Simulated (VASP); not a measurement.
A run of VASP 6.6.1 is set up as follows.

Contents of INCAR:

```
PREC = Accurate
ENCUT = 520
EDIFF = 1E-6
ISMEAR = 0
SIGMA = 0.1
LREAL = Auto
LASPH = True
NELM = 60
ALGO = Normal
ISIF = 2
LWAVE = False
LCHARG = True
GGA = PS
LELF = True
LVHAR = True
NBANDS = 150
```

Contents of KPOINTS:

```
regular mesh
0
Gamma
  6 6 6
```

File POSCAR:

```
ZrTi15C16
1.0
   -4.3204030423      4.3204030423     -4.3204030423
    4.3204030423      4.3204030423      4.3204030423
    4.3204030423     -4.3204030423     -4.3204030423
Zr Ti C
1 15 16
Direct
    0.2500000000      0.0000000000      0.7500000000
   -0.0014313707      0.2514313707      0.7500000000
    0.5014313707      0.0000000000      0.4985686293
    0.7500000000      0.5000000000      0.7500000000
    0.2500000000      0.2514313707      0.4985686293
    0.5014313707      0.7485686293      0.7500000000
   -0.0014313707      0.4971372586      0.4985686293
    0.7500000000      0.0000000000      0.2500000000
    0.5014313707      0.2514313707      0.2528627414
    0.7471372586      0.7485686293      0.4985686293
   -0.0014313707      0.0000000000      0.0014313707
    0.2500000000      0.5000000000      0.2500000000
   -0.0014313707      0.7485686293      0.2471372586
    0.7528627414      0.2514313707      0.0014313707
    0.5014313707      0.5028627414      0.0014313707
    0.2500000000      0.7485686293      0.0014313707
    0.2500000000      0.5000000000      0.7500000000
   -0.0067608991      0.7432391009      0.7500000000
    0.5000000000      0.5000000000      0.5000000000
    0.7500000000      0.0000000000      0.7500000000
    0.2500000000      0.7432391009      0.4932391009
    0.5067608991      0.2567608991      0.7500000000
   -0.0067608991      0.0000000000      0.4932391009
    0.7500000000      0.5000000000      0.2500000000
    0.5000000000      0.7500000000      0.2500000000
    0.7500000000      0.2500000000      0.5000000000
    0.0000000000      0.5000000000      0.0000000000
    0.2500000000      0.0000000000      0.2500000000
    0.0000000000      0.2500000000      0.2500000000
    0.7500000000      0.7500000000      0.0000000000
    0.5067608991      0.0000000000      0.0067608991
    0.2500000000      0.2567608991      0.0067608991
```

Potentials or basis: VASP PAW PBE potentials, release 64 (Zr_sv, Ti_sv, C).

Launch:

```console
$ cat potpaw_PBE.64/Zr_sv/POTCAR potpaw_PBE.64/Ti_sv/POTCAR potpaw_PBE.64/C/POTCAR > POTCAR
$ mpirun -np 1 vasp_std > vasp.out
```

Task: Estimate the pressure.

Result: 0.4 GPa.

Task: Estimate the band gap on the k mesh.

Result: Zero (bands 128 and 129 overlap by 0.62 eV).

Forces in eV/Å, atoms in the order of the input:
```
Zr   0.000  0.000  0.000
Ti   0.000  0.000  0.000
Ti   0.000  0.000  0.000
Ti   0.000  0.000  0.000
Ti   0.000  0.000  0.000
Ti   0.000  0.000  0.000
Ti   0.000  0.000  0.000
Ti   0.000  0.000  0.000
Ti   0.000  0.000  0.000
Ti   0.000  0.000  0.000
Ti   0.000  0.000  0.000
Ti   0.000  0.000  0.000
Ti   0.000  0.000  0.000
Ti   0.000  0.000  0.000
Ti   0.000  0.000  0.000
Ti   0.000  0.000  0.000
C    0.000  0.000  0.000
C    0.000 -0.002  0.000
C    0.000  0.000  0.000
C    0.000  0.000  0.000
C   -0.002  0.000  0.000
C    0.000  0.002  0.000
C    0.000  0.000  0.002
C    0.000  0.000  0.000
C    0.000  0.000  0.000
C    0.000  0.000  0.000
C    0.000  0.000  0.000
C    0.000  0.000  0.000
C    0.000  0.000  0.000
C    0.000  0.000  0.000
C    0.000  0.000 -0.002
C    0.002  0.000  0.000
```

Caveat: the PAW data sets were made with another functional, which shifts forces and pressure a little.

Time and hardware: the PBEsol single point behind this (32 atoms in its input) needed 67 min (wall time) on one MPI rank of Intel Xeon 8259CL. The host was shared, so the time is rough.
